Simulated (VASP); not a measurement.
# TaBiO (P-6m2) in VASP: a series of runs

Runs on TaBiO. Level: PBE. Tasks: single point.

All numbers are computed with VASP 6.6.1; they aren't measurements. Logs are shortened: lines on timing, memory, paths and dates and some standing lists are left out, and cuts for length are marked.

## 1. The cell of the first run

It takes space group P-6m2 (No. 187, hexagonal). Conventional cell: a = 4.472 Å, b = 4.472 Å, c = 3.085 Å, α = 90.00°, β = 90.00°, γ = 120.00°. Ta (site symmetry -6m2) has 6 Bi at 3.01 Å and 6 O at 3.01 Å and 2 Ta at 3.08 Å within 4.0 Å. Bi (site symmetry -6m2) has 3 O at 2.58 Å and 6 Ta at 3.01 Å and 2 Bi at 3.08 Å within 3.4 Å. Within 3.4 Å of O (site symmetry -6m2) lie 3 Bi at 2.58 Å and 6 Ta at 3.01 Å and 2 O at 3.08 Å.

The cell was built from a structure type or drawn by symmetry, and may not be a known phase.

## 2. Single point, PBE

The input, INCAR:

```
SYSTEM = TaBiO
PREC = Accurate
ENCUT = 600
EDIFF = 1E-6
ISMEAR = 0
SIGMA = 0.15
LREAL = .FALSE.
LASPH = .TRUE.
NELM = 120
ALGO = Normal
ISIF = 2
LWAVE = .FALSE.
LCHARG = .TRUE.
GGA = PE
LELF = .TRUE.
LVHAR = .TRUE.
NBANDS = 23
GGA_COMPAT = .FALSE.
```

The input, KPOINTS:

```
Automatic mesh
0
G
  4 4 4
  0 0 0
```

The input, POSCAR:

```
TaBiO
1.0
    4.4719457540      0.0000000032      0.0000000000
   -2.2359728798      3.8728186258      0.0000000000
    0.0000000000      0.0000000000      3.0845520495
Ta Bi O
1 1 1
Direct
    0.6666666667      0.3333333333      0.0000000000
    0.3333333333      0.6666666667      0.5000000000
    0.0000000000      0.0000000000      0.5000000000
```

Potentials or basis: VASP PAW PBE potentials, release 64 (Ta_pv, Bi_d, O).

The run is started by

```sh
$ cat potpaw_PBE.64/Ta_pv/POTCAR potpaw_PBE.64/Bi_d/POTCAR potpaw_PBE.64/O/POTCAR > POTCAR
$ mpirun -np 1 vasp_std > vasp.out
```

OUTCAR:

```text
SYSTEM = TaBiO
   PREC = Accurate
   ENCUT = 600
   EDIFF = 1E-6
   ISMEAR = 0
   LREAL = .FALSE.
   LASPH = .TRUE.
   NELM = 120
   ISIF = 2
   GGA = PE

 ion  position               nearest neighbor table
   1  0.667  0.333  0.000-   2 3.01   2 3.01   2 3.01   2 3.01   2 3.01   2 3.01
   2  0.333  0.667  0.500-   3 2.58   3 2.58   3 2.58   1 3.01   1 3.01   1 3.01   1 3.01   1 3.01
                             1 3.01
   3  0.000  0.000  0.500-   2 2.58   2 2.58   2 2.58

  LATTYP: Found a hexagonal cell.
 ALAT       =     4.4719457540
 C/A-ratio  =     0.6897561418

  Lattice vectors:

 A1 = (   4.4719457540,   0.0000000032,   0.0000000000)
 A2 = (  -2.2359728798,   3.8728186258,   0.0000000000)
 A3 = (   0.0000000000,   0.0000000000,   3.0845520495)

Analysis of symmetry for initial positions (statically):
=====================================================================
 Subroutine PRICEL returns:
 Original cell was already a primitive cell.

 Routine SETGRP: Setting up the symmetry group for a
 hexagonal supercell.

 Subroutine GETGRP returns: Found 12 space group operations
 (whereof 12 operations were pure point group operations)
 out of a pool of 24 trial point group operations.

The static configuration has the point symmetry D_3h.

Analysis of symmetry for dynamics (positions and initial velocities):
=====================================================================
 Subroutine PRICEL returns:
 Original cell was already a primitive cell.

 Routine SETGRP: Setting up the symmetry group for a
 hexagonal supercell.

 Subroutine GETGRP returns: Found 12 space group operations
 (whereof 12 operations were pure point group operations)
 out of a pool of 24 trial point group operations.

The dynamic configuration has the point symmetry D_3h.

 Subroutine INISYM returns: Found 12 space group operations
 (whereof 12 operations are pure point group operations),
 and found     1 'primitive' translations

----------------------------------------------------------------------------------------

                                     Primitive cell

  volume of cell :      53.4215

  direct lattice vectors                    reciprocal lattice vectors
     4.471945754  0.000000003  0.000000000     0.223616308  0.129104936  0.000000000
    -2.235972880  3.872818626  0.000000000    -0.000000000  0.258209871  0.000000000
     0.000000000  0.000000000  3.084552050     0.000000000  0.000000000  0.324196183

  length of vectors
     4.471945754  4.471945754  3.084552050     0.258209871  0.258209871  0.324196183

  position of ions in fractional coordinates (direct lattice)
     0.666666667  0.333333333  0.000000000
     0.333333333  0.666666667  0.500000000
     0.000000000  0.000000000  0.500000000

  ion indices of the primitive-cell ions
   primitive index   ion index
                 1           1
                 2           2
                 3           3

----------------------------------------------------------------------------------------

 KPOINTS: Automatic mesh

Automatic generation of k-mesh.
 Grid dimensions read from file:
 generate k-points for:    4    4    4

 Generating k-lattice:

  Cartesian coordinates                     Fractional coordinates (reciprocal lattice)
     0.055904077  0.032276234  0.000000000     0.250000000  0.000000000  0.000000000
    -0.000000000  0.064552468  0.000000000     0.000000000  0.250000000  0.000000000
     0.000000000  0.000000000  0.081049046     0.000000000  0.000000000  0.250000000

  Length of vectors
     0.064552468  0.064552468  0.081049046

  Shift w.r.t. Gamma in fractional coordinates (k-lattice)
     0.000000000  0.000000000  0.000000000

 Subroutine IBZKPT returns following result:
 ===========================================

 Found     12 irreducible k-points:

 Following reciprocal coordinates:
            Coordinates               Weight
  0.000000  0.000000  0.000000      1.000000
  0.250000  0.000000  0.000000      6.000000
  0.500000  0.000000  0.000000      3.000000
  0.250000  0.250000  0.000000      6.000000
  0.000000  0.000000  0.250000      2.000000
  0.250000  0.000000  0.250000     12.000000
  0.500000  0.000000  0.250000      6.000000
  0.250000  0.250000  0.250000     12.000000
  0.000000  0.000000  0.500000      1.000000
  0.250000  0.000000  0.500000      6.000000
  0.500000  0.000000  0.500000      3.000000
  0.250000  0.250000  0.500000      6.000000
   k-points           NKPTS =     12   k-points in BZ     NKDIM =     12   number of bands    NBANDS=     23
   number of dos      NEDOS =    301   number of ions     NIONS =      3
   total plane-waves  NPLWV =  36288
   dimension x,y,z NGX =    36 NGY =   36 NGZ =   28
   dimension x,y,z NGXF=    72 NGYF=   72 NGZF=   56
   ions per type =               1   1   1
   NGX,Y,Z   is equivalent  to a cutoff of  13.38, 13.38, 15.09 a.u.
   NGXF,Y,Z  is equivalent  to a cutoff of  26.77, 26.77, 30.18 a.u.
 SYSTEM =  TaBiO
   PREC   = accura    normal or accurate (medium, high low for compatibility)
   ISTART =      0    job   : 0-new  1-cont  2-samecut
   ICHARG =      2    charge: 1-file 2-atom 10-const
   ISPIN  =      1    spin polarized calculation?
   LNONCOLLINEAR =      F non collinear calculations
   LSORBIT =      F    spin-orbit coupling
   LASPH  =      T    aspherical Exc in radial PAW
   ENCUT  =  600.0 eV  44.10 Ry    6.64 a.u.   8.93  8.93  6.16*2*pi/ulx,y,z
   NELM   =    120;   NELMIN=  2; NELMDL= -5     # of ELM steps
   EDIFF  = 0.1E-05   stopping-criterion for ELM
   LREAL  =      F    real-space projection
   EDIFFG = 0.1E-04   stopping-criterion for IOM
   NSW    =      0    number of steps for IOM
   IBRION =     -1    ionic relax: 0-MD 1-quasi-New 2-CG
   NFREE  =      0    steps in history (QN), initial steepest desc. (CG)
   ISIF   =      2    stress and relaxation
   ISYM   =      2    0-nonsym 1-usesym 2-fastsym
   POTIM  = 0.5000    time-step for ionic-motion
   TEBEG  =    0.0;   TEEND  =   0.0 temperature during run
   PSTRESS=    0.0 pullay stress
   NELECT =      32.0000    total number of electrons
   NUPDOWN=      -1.0000    fix difference up-down
   EMIN   =  10.00;   EMAX   =-10.00  energy-range for DOS
   EFERMI =   0.00;   METHOD = LEGACY
   ISMEAR =     0;   SIGMA  =   0.15  broadening in eV -4-tet -1-fermi 0-gaus
   EFERMI_NEDOS =   21; number of points for ismear=-14 and -15
   IALGO  =     38    algorithm
   IMIX   =      4    mixing-type and parameters
     AMIX     =   0.40;   BMIX     =  1.00
     AMIX_MAG =   1.60;   BMIX_MAG =  1.00
  volume/ion in A,a.u.               =      17.81       120.17
  Fermi-wavevector in a.u.,A,eV,Ry     =   1.380023  2.607865 25.911787  1.904463
  Thomas-Fermi vector in A             =   2.504938
   LORBIT       =      0    0 simple, 1 ext, 2 COOP (PROOUT), +10 PAW based schemes
   GGA     = PE    functional components
   LHFCALC =     F    Hartree Fock is set to
   AEXX    =    0.0000 exact exchange contribution
   IVDW    =     0    specifies the selected vdW correction
   LEPSILON=     F    determine dielectric tensor
   LRPA    =     F    only Hartree local field effects (RPA)
 non-spin polarized calculation
 Gauss-broadening in eV      SIGMA  =   0.15
  energy-cutoff  :      600.00
  volume of cell :       53.42
 maximum number of plane-waves:      1794
 NGX is ok and might be reduce to    36
   NGX = 17   NGY = 17   NGZ = 13

 number of electron      32.0000004 magnetization

 Free energy of the ion-electron system (eV)
  ---------------------------------------------------
  ext. energy  EPLUGINS =         0.00000000
  ---------------------------------------------------
  free energy    TOTEN  =       -18.87319482 eV

  energy without entropy =      -18.84230350  energy(sigma->0) =      -18.85774916

 E-fermi :   7.4364     XC(G=0): -11.5793

 val. band max:        7.4290375169   @ k =   0.5000   0.0000   0.5000
 cond. band min:       7.4747200918   @ k =   0.2500   0.2500   0.2500
 fundamental gap:      0.0456825749
 Fermi energy:         7.4364003282

 k-point     1 :       0.0000    0.0000    0.0000
  band No.  band energies     occupation
      1     -28.1058      2.00000
      2     -28.1058      2.00000
      3     -27.6355      2.00000
      4     -15.6371      2.00000
      5     -15.2650      2.00000
      6     -15.2650      2.00000
[... 15 lines left out ...]
     22      12.8802      0.00000
     23      17.1783      0.00000

 k-point     2 :       0.2500    0.0000    0.0000
  band No.  band energies     occupation
      1     -28.1110      2.00000
      2     -28.1065      2.00000
      3     -27.6356      2.00000
      4     -15.6291      2.00000
      5     -15.2776      2.00000
      6     -15.2657      2.00000
[... 15 lines left out ...]
     22      13.5179      0.00000
     23      16.6026      0.00000

 k-point     3 :       0.5000    0.0000    0.0000
  band No.  band energies     occupation
      1     -28.1161      2.00000
      2     -28.1072      2.00000
      3     -27.6358      2.00000
      4     -15.6210      2.00000
      5     -15.2952      2.00000
      6     -15.2665      2.00000
[... 15 lines left out ...]
     22      14.4659      0.00000
     23      16.6923      0.00000

 k-point     4 :       0.2500    0.2500    0.0000
  band No.  band energies     occupation
      1     -28.1141      2.00000
      2     -28.1091      2.00000
      3     -27.6358      2.00000
      4     -15.6208      2.00000
      5     -15.2887      2.00000
      6     -15.2679      2.00000
[... 15 lines left out ...]
     22      14.5118      0.00000
     23      15.9117      0.00000

 k-point     5 :       0.0000    0.0000    0.2500
  band No.  band energies     occupation
      1     -28.0859      2.00000
      2     -28.0859      2.00000
      3     -27.8275      2.00000
      4     -15.3928      2.00000
      5     -15.3521      2.00000
      6     -15.3521      2.00000
[... 122 lines left out ...]
 k-point    10 :       0.2500    0.0000    0.5000
  band No.  band energies     occupation
      1     -28.0692      2.00000
      2     -28.0673      2.00000
      3     -28.0121      2.00000
      4     -15.4424      2.00000
      5     -15.4338      2.00000
      6     -15.2617      2.00000
[... 15 lines left out ...]
     22      13.2622      0.00000
     23      13.8600      0.00000

 k-point    11 :       0.5000    0.0000    0.5000
  band No.  band energies     occupation
      1     -28.0725      2.00000
      2     -28.0687      2.00000
      3     -28.0107      2.00000
      4     -15.4477      2.00000
      5     -15.4307      2.00000
      6     -15.2629      2.00000
[... 15 lines left out ...]
     22      13.1315      0.00000
     23      13.1707      0.00000

 k-point    12 :       0.2500    0.2500    0.5000
  band No.  band energies     occupation
      1     -28.0718      2.00000
      2     -28.0693      2.00000
      3     -28.0108      2.00000
      4     -15.4474      2.00000
      5     -15.4311      2.00000
      6     -15.2648      2.00000
[... 15 lines left out ...]
     22      13.3720      0.00000
     23      13.6748      0.00000

------------------------ aborting loop because EDIFF is reached ----------------------------------------

  FORCE on cell =-STRESS in cart. coord.  units (eV):
  Direction    XX          YY          ZZ          XY          YZ          ZX
  --------------------------------------------------------------------------------------
  -------------------------------------------------------------------------------------
  Total       -0.0092823     -0.0092823      0.0003205      0.0000000      0.0000000      0.0000000
  in kB       -0.2783874     -0.2783874      0.0096124      0.0000000      0.0000000      0.0000000
  external PRESSURE =      -0.1823875 kB  Pullay stress =       0.0000000 kB

 VOLUME and BASIS-vectors are now :
 -----------------------------------------------------------------------------
  energy-cutoff  :      600.00
  volume of cell :       53.42
      direct lattice vectors                 reciprocal lattice vectors
     4.471945754  0.000000003  0.000000000     0.223616308  0.129104936  0.000000000
    -2.235972880  3.872818626  0.000000000    -0.000000000  0.258209871  0.000000000
     0.000000000  0.000000000  3.084552050     0.000000000  0.000000000  0.324196183

 POSITION                                       TOTAL-FORCE (eV/Angst)
 -----------------------------------------------------------------------------------
      2.23597      1.29094      0.00000         0.000000      0.000000      0.000000
     -0.00000      2.58188      1.54228         0.000000     -0.000000      0.000000
      0.00000      0.00000      1.54228        -0.000000      0.000000      0.000000
 -----------------------------------------------------------------------------------
    total drift:                                0.000001     -0.000000     -0.000000

  FREE ENERGIE OF THE ION-ELECTRON SYSTEM (eV)
  ---------------------------------------------------
  free  energy   TOTEN  =       -18.8731948198 eV

  energy  without entropy=      -18.8423035044  energy(sigma->0) =      -18.85774916
```

Run time: 11 s. Hardware: 1 thread of Intel Xeon 6975P-C (Granite Rapids), shared host; peak memory 0.19 GiB.

What came out:

- Free energy: -18.8732 eV
- Pressure: 0.0 GPa
- Band gap on the k mesh: zero (bands 16 and 17 overlap by 0.50 eV)

Caveat: the k points lie up to 0.51 Å⁻¹ apart, too coarse for converged energies and pressures of a metal; spin-orbit coupling is left out, which moves the levels of the heavy elements.

## 3. Single point, PBE

This run uses another cell than the first one, of 17.74 Å³/atom.

The input, INCAR:

```
SYSTEM = TaBiO
  PREC = Accurate
  ENCUT = 600
  EDIFF = 1E-6
  ISMEAR = 0
  SIGMA = 0.15
  LREAL = .False.
  LASPH = .True.
  NELM = 120
  ALGO = Normal
  ISIF = 2
  LWAVE = .False.
  LCHARG = .False.
  GGA = PE
  NBANDS = 23
  GGA_COMPAT = .False.
```

The input, KPOINTS:

```
Automatic mesh
0
Gamma
  4 4 4
  0 0 0
```

The input, POSCAR:

```
TaBiO
1.0
    4.4629450548      0.0000000031      0.0000000000
   -2.2314725301      3.8650237916      0.0000000000
    0.0000000000      0.0000000000      3.0854199277
Ta Bi O
1 1 1
Direct
    0.0000000000      0.0000000000      0.0000000000
    0.6666666667      0.3333333333      0.5000000000
    0.3333333333      0.6666666667      0.5000000000
```

Potentials or basis: VASP PAW PBE potentials, release 64 (Ta_pv, Bi_d, O).

The run is started by

```sh
$ cat potpaw_PBE.64/Ta_pv/POTCAR potpaw_PBE.64/Bi_d/POTCAR potpaw_PBE.64/O/POTCAR > POTCAR
$ mpirun -np 1 vasp_std > vasp.out
```

It took 10 s on 1 thread of Intel Xeon 6975P-C (Granite Rapids), shared host; peak memory 0.2 GiB.

Results (log left out):

* Free energy: -18.8727 eV
* Pressure: 0.5 GPa
* Band gap on the k mesh: zero (bands 16 and 17 overlap by 0.51 eV)

Stress tensor (GPa, compression positive):
```
0.62 0.00 0.00
0.00 0.62 0.00
0.00 0.00 0.13
```

Levels at points of the mesh, in eV from the Fermi level:
```tsv
k point	band 12	band 13	band 14	band 15	band 16	band 17	band 18	band 19	band 20	band 21
(0.00, 0.00, 0.00)	-4.91	-2.57	-1.71	-1.20	-1.20	1.74	1.74	2.21	3.17	3.17
(0.50, 0.00, 0.00)	-4.91	-1.77	-1.63	-1.14	-1.12	0.78	1.25	1.73	3.27	5.65
(0.00, 0.00, 0.50)	-3.42	-3.42	-2.24	-2.24	-1.98	-0.29	-0.29	4.15	5.24	5.58
(0.50, 0.00, 0.50)	-4.98	-3.98	-3.05	-0.20	0.00	0.30	0.58	2.01	2.46	5.24
```

Caveat: the k points lie up to 0.51 Å⁻¹ apart, too coarse for converged energies and pressures of a metal; spin-orbit coupling is left out, which moves the levels of the heavy elements.
